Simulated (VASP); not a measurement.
# Cd (Pm-3m) in VASP: a series of runs, part 2 of 2

VASP 6.6.1. The steps go on from the part before.

## (3) Relaxation of cell and atoms, PBEsol

This run uses another cell than the first one, of 23.64 Å³/atom.

Input file INCAR:

```
  ALGO = Normal
  EDIFF = 1E-7
  EDIFFG = -0.02
  ENCUT = 500
  GGA = PS
  GGA_COMPAT = False
  IBRION = 2
  ISIF = 3
  ISMEAR = -1
  LASPH = True
  LCHARG = False
  LREAL = False
  LWAVE = False
  NELM = 120
  NELMIN = 4
  NSW = 50
  PREC = Accurate
  SIGMA = 0.05
```

Input file KPOINTS:

```
k-points
0
Gamma
  8 8 8
```

Input file POSCAR:

```
Cd
1.0
    2.8700000000      0.0000000000      0.0000000000
    0.0000000000      2.8700000000      0.0000000000
    0.0000000000      0.0000000000      2.8700000000
Cd
1
Direct
    0.0000000000      0.0000000000      0.0000000000
```

Potentials or basis: VASP PAW PBE potentials, release 64 (Cd).

Started as:

```bash
> cat potpaw_PBE.64/Cd/POTCAR > POTCAR
> mpirun -np 1 vasp_std > vasp.out
```

OUTCAR:

```text
EDIFF = 1E-7
   EDIFFG = -0.02
   ENCUT = 500
   GGA = PS
   IBRION = 2
   ISIF = 3
   ISMEAR = -1
   LASPH = True
   LREAL = False
   NELM = 120
   NELMIN = 4
   NSW = 50
   PREC = Accurate

 ion  position               nearest neighbor table
   1  0.000  0.000  0.000-

  LATTYP: Found a simple cubic cell.
 ALAT       =     2.8700000000

  Lattice vectors:

 A1 = (   2.8700000000,   0.0000000000,   0.0000000000)
 A2 = (   0.0000000000,   2.8700000000,   0.0000000000)
 A3 = (   0.0000000000,   0.0000000000,   2.8700000000)

Analysis of symmetry for initial positions (statically):
=====================================================================
 Subroutine PRICEL returns:
 Original cell was already a primitive cell.

 Routine SETGRP: Setting up the symmetry group for a
 simple cubic supercell.

 Subroutine GETGRP returns: Found 48 space group operations
 (whereof 48 operations were pure point group operations)
 out of a pool of 48 trial point group operations.

The static configuration has the point symmetry O_h .

Analysis of symmetry for dynamics (positions and initial velocities):
=====================================================================
 Subroutine PRICEL returns:
 Original cell was already a primitive cell.

 Routine SETGRP: Setting up the symmetry group for a
 simple cubic supercell.

 Subroutine GETGRP returns: Found 48 space group operations
 (whereof 48 operations were pure point group operations)
 out of a pool of 48 trial point group operations.

The dynamic configuration has the point symmetry O_h .

 Subroutine INISYM returns: Found 48 space group operations
 (whereof 48 operations are pure point group operations),
 and found     1 'primitive' translations

----------------------------------------------------------------------------------------

                                     Primitive cell

  volume of cell :      23.6399

  direct lattice vectors                    reciprocal lattice vectors
     2.870000000  0.000000000  0.000000000     0.348432056  0.000000000  0.000000000
     0.000000000  2.870000000  0.000000000     0.000000000  0.348432056  0.000000000
     0.000000000  0.000000000  2.870000000     0.000000000  0.000000000  0.348432056

  length of vectors
     2.870000000  2.870000000  2.870000000     0.348432056  0.348432056  0.348432056

  position of ions in fractional coordinates (direct lattice)
     0.000000000  0.000000000  0.000000000

  ion indices of the primitive-cell ions
   primitive index   ion index
                 1           1

----------------------------------------------------------------------------------------

 KPOINTS: k-points

Automatic generation of k-mesh.
 Grid dimensions read from file:
 generate k-points for:    8    8    8

 Generating k-lattice:

  Cartesian coordinates                     Fractional coordinates (reciprocal lattice)
     0.043554007  0.000000000  0.000000000     0.125000000  0.000000000  0.000000000
[... 43 lines left out ...]
   total plane-waves  NPLWV =  13824
   dimension x,y,z NGX =    24 NGY =   24 NGZ =   24
   dimension x,y,z NGXF=    48 NGYF=   48 NGZF=   48
   ions per type =               1
   NGX,Y,Z   is equivalent  to a cutoff of  13.90, 13.90, 13.90 a.u.
   NGXF,Y,Z  is equivalent  to a cutoff of  27.80, 27.80, 27.80 a.u.
 SYSTEM =  unknown system
   PREC   = accura    normal or accurate (medium, high low for compatibility)
   ISTART =      0    job   : 0-new  1-cont  2-samecut
   ICHARG =      2    charge: 1-file 2-atom 10-const
   ISPIN  =      1    spin polarized calculation?
   LNONCOLLINEAR =      F non collinear calculations
   LSORBIT =      F    spin-orbit coupling
   LASPH  =      T    aspherical Exc in radial PAW
   ENCUT  =  500.0 eV  36.75 Ry    6.06 a.u.   5.23  5.23  5.23*2*pi/ulx,y,z
   NELM   =    120;   NELMIN=  4; NELMDL= -5     # of ELM steps
   EDIFF  = 0.1E-06   stopping-criterion for ELM
   LREAL  =      F    real-space projection
   EDIFFG = -.2E-01   stopping-criterion for IOM
   NSW    =     50    number of steps for IOM
   IBRION =      2    ionic relax: 0-MD 1-quasi-New 2-CG
   NFREE  =      1    steps in history (QN), initial steepest desc. (CG)
   ISIF   =      3    stress and relaxation
   ISYM   =      2    0-nonsym 1-usesym 2-fastsym
   POTIM  = 0.5000    time-step for ionic-motion
   TEBEG  =    0.0;   TEEND  =   0.0 temperature during run
   PSTRESS=    0.0 pullay stress
   NELECT =      12.0000    total number of electrons
   NUPDOWN=      -1.0000    fix difference up-down
   EMIN   =  10.00;   EMAX   =-10.00  energy-range for DOS
   EFERMI =   0.00;   METHOD = LEGACY
   ISMEAR =    -1;   SIGMA  =   0.05  broadening in eV -4-tet -1-fermi 0-gaus
   EFERMI_NEDOS =   21; number of points for ismear=-14 and -15
   IALGO  =     38    algorithm
   IMIX   =      4    mixing-type and parameters
     AMIX     =   0.40;   BMIX     =  1.00
     AMIX_MAG =   1.60;   BMIX_MAG =  1.00
  volume/ion in A,a.u.               =      23.64       159.53
  Fermi-wavevector in a.u.,A,eV,Ry     =   1.305930  2.467851 23.204112  1.705454
  Thomas-Fermi vector in A             =   2.436766
   LORBIT       =      0    0 simple, 1 ext, 2 COOP (PROOUT), +10 PAW based schemes
   GGA     = PS    functional components
   LHFCALC =     F    Hartree Fock is set to
   AEXX    =    0.0000 exact exchange contribution
   IVDW    =     0    specifies the selected vdW correction
   LEPSILON=     F    determine dielectric tensor
   LRPA    =     F    only Hartree local field effects (RPA)
 conjugate gradient relaxation of ions
 non-spin polarized calculation
  energy-cutoff  :      500.00
  volume of cell :       23.64
 maximum number of plane-waves:       624
 NGX is ok and might be reduce to    24

--------------------------------------- Ionic step        1  -------------------------------------------

 number of electron      11.9999997 magnetization

 Free energy of the ion-electron system (eV)
  ---------------------------------------------------
  ext. energy  EPLUGINS =         0.00000000
  ---------------------------------------------------
  free energy    TOTEN  =        -1.03104543 eV

  energy without entropy =       -1.02917581  energy(sigma->0) =       -1.03011062

------------------------ aborting loop because EDIFF is reached ----------------------------------------

  FORCE on cell =-STRESS in cart. coord.  units (eV):
  Direction    XX          YY          ZZ          XY          YZ          ZX
  --------------------------------------------------------------------------------------
  -------------------------------------------------------------------------------------
  Total        0.3345901      0.3345901      0.3345901      0.0000000      0.0000000      0.0000000
  in kB       22.6765988     22.6765988     22.6765988      0.0000000      0.0000000      0.0000000
  external PRESSURE =      22.6765988 kB  Pullay stress =       0.0000000 kB
[... 57 lines left out ...]
--------------------------------------- Ionic step        3  -------------------------------------------

 number of electron      11.9999994 magnetization

 Free energy of the ion-electron system (eV)
  ---------------------------------------------------
  ext. energy  EPLUGINS =         0.00000000
  ---------------------------------------------------
  free energy    TOTEN  =        -1.03843083 eV

  energy without entropy =       -1.03639733  energy(sigma->0) =       -1.03741408

 E-fermi :   1.9882     XC(G=0): -10.4332

 val. band max:        1.4992241163   @ k =   0.5000   0.3750   0.1250
 cond. band min:       2.0891816814   @ k =   0.5000   0.3750   0.0000
 fundamental gap:      0.5899575651
 Fermi energy:         1.9882035189

 k-point     1 :       0.0000    0.0000    0.0000
  band No.  band energies     occupation
      1      -7.9298      2.00000
      2      -7.9298      2.00000
      3      -6.3627      2.00000
      4      -6.3627      2.00000
      5      -6.3627      2.00000
      6      -6.2111      2.00000
      7      11.9618      0.00000
      8      11.9618      0.00000
      9      11.9618      0.00000
     10      15.6372      0.00000
[... 287 lines left out ...]
 k-point    24 :       0.5000    0.3750    0.1250
  band No.  band energies     occupation
      1      -7.5660      2.00000
      2      -7.2693      2.00000
      3      -6.8910      2.00000
      4      -6.8108      2.00000
      5      -6.1450      2.00000
      6       1.4992      1.99989
      7       2.4577      0.00017
      8       6.5520      0.00000
      9       8.9506      0.00000
     10      16.4598      0.00000

 [... further k-points ...]

------------------------ aborting loop because EDIFF is reached ----------------------------------------

  FORCE on cell =-STRESS in cart. coord.  units (eV):
  Direction    XX          YY          ZZ          XY          YZ          ZX
  --------------------------------------------------------------------------------------
  -------------------------------------------------------------------------------------
  Total        0.0024924      0.0024924      0.0024924      0.0000000      0.0000000      0.0000000
  in kB        0.1614974      0.1614974      0.1614974      0.0000000      0.0000000      0.0000000
  external PRESSURE =       0.1614974 kB  Pullay stress =       0.0000000 kB
[... 16 lines left out ...]
  FREE ENERGIE OF THE ION-ELECTRON SYSTEM (eV)
  ---------------------------------------------------
  free  energy   TOTEN  =        -1.0384308279 eV

  energy  without entropy=       -1.0363973321  energy(sigma->0) =       -1.03741408

 reached required accuracy - stopping structural energy minimisation
```

OSZICAR:

```text
N       E                     dE             d eps       ncg     rms          rms(c)
DAV:   1     0.658157212162E+02    0.65816E+02   -0.69982E+03   740   0.114E+03
DAV:   2    -0.842344344501E-01   -0.65900E+02   -0.63674E+02   726   0.261E+02
DAV:   3    -0.111011392372E+01   -0.10259E+01   -0.10254E+01   802   0.394E+01
[... 21 lines left out ...]
DAV:   3    -0.103844324715E+01    0.87793E-04   -0.21784E-04   756   0.185E-01    0.649E-02
DAV:   4    -0.103843056472E+01    0.12682E-04   -0.15488E-05   714   0.406E-02    0.385E-03
DAV:   5    -0.103843069366E+01   -0.12894E-06   -0.34404E-07   714   0.710E-03    0.183E-03
DAV:   6    -0.103843082597E+01   -0.13231E-06   -0.46391E-08   372   0.298E-03    0.939E-05
DAV:   7    -0.103843082794E+01   -0.19759E-08   -0.14713E-09   350   0.433E-04
   3 F= -.10384308E+01 E0= -.10374141E+01  d E =-.738540E-02
```

CONTCAR:

```text
Cd
   1.00000000000000
     2.9133143759148679    0.0000000000000000    0.0000000000000000
     0.0000000000000000    2.9133143759148679   -0.0000000000000000
     0.0000000000000000    0.0000000000000000    2.9133143759148679
  Cd
     1
Direct
     0.0000000000000000    0.0000000000000000    0.0000000000000000

  0.00000000E+00  0.00000000E+00  0.00000000E+00
```

Run time: 22 s. Hardware: 1 thread of Intel Xeon 8259CL, shared host; peak memory 0.14 GiB.

Results:

```
Free energy                           : -1.0384 eV
Relaxed volume                        : 24.73 Å³/atom
Relaxed cell                          : a = 2.913 Å, b = 2.913 Å, c = 2.913 Å, α = 90.00°, β = 90.00°, γ = 90.00°
Space group after relaxing (to 0.1 Å) : Pm-3m (No. 221)
Energy gained by relaxing             : 7.4 meV/atom
Ionic steps                           : 3
Pressure after relaxing               : 0.0 GPa
Band gap on the k mesh                : zero (bands 6 and 7 overlap by 7.05 eV)
```

The path:
| step | energy change (eV) | largest force (eV/Å) | pressure (GPa) | volume (Å³) |
| --- | --- | --- | --- | --- |
| 1 | 0.0000 | 0.0000 | 2.27 | 23.64 |
| 2 | -0.0074 | 0.0000 | -0.14 | 24.80 |
| 3 | -0.0074 | 0.0000 | 0.02 | 24.73 |

Final structure:
```cif
data_structure
_symmetry_space_group_name_H-M 'P 1'
_symmetry_Int_Tables_number 1
_cell_length_a 2.9133
_cell_length_b 2.9133
_cell_length_c 2.9133
_cell_angle_alpha 90.000
_cell_angle_beta 90.000
_cell_angle_gamma 90.000
_cell_volume 24.73
loop_
_atom_site_label
_atom_site_type_symbol
_atom_site_fract_x
_atom_site_fract_y
_atom_site_fract_z
_atom_site_occupancy
Cd1 Cd 0.00000 0.00000 0.00000 1
```

Caveat: the PAW data sets were made with another functional, which shifts forces and pressure a little.

The gap in the log of VASP goes by the Fermi energy; the results here count the filled bands.